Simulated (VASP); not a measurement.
Runs of VASP 6.6.1 on Sn. The structure is that of space group Pm-3m (No. 221), or close to it. The cells are those of the table. This isn't the form of Sn at room conditions, which is tetragonal (white tin).

```tsv
task	cell	gap on the mesh (eV)	pressure (GPa)
single point	a = 3.089 Å, angles 87.7°, 1 atom	none	0.1
single point	a = 3.088 Å, 1 atom	none	(a)
electric field gradients	a = 3.089 Å, angles 87.7°, 1 atom	none	0.0
single point	a = 3.119, b = 3.119, c = 3.088 Å, 1 atom	none	-0.9
electric field gradients	a = 3.119, b = 3.119, c = 3.088 Å, 1 atom	none	-0.9
```

Alike in all rows: level PBE; potentials or basis VASP PAW PBE potentials, release 64 (Sn_d); no spin polarisation; k mesh 14 × 14 × 14; cutoff (eV) 520; smearing fermi-dirac 0.03 eV.

**Question.** Estimate the missing entries.

**Answer.** (a) -0.1.

Caveats: spin-orbit coupling is left out, which moves the levels of the heavy elements.

A k mesh can miss the band edges, and the runs leave out spin-orbit coupling on Sn.

A gap of «none» marks levels without a gap at the run's occupations.

Timing: 5 timed runs behind this took 15 to 38 s of wall time each (median 33 s), on one MPI rank of Intel Xeon Platinum 8488C (Sapphire Rapids). Launch command: `mpirun -np 1 vasp_std > vasp.out`. The hosts were shared, so the times are rough.
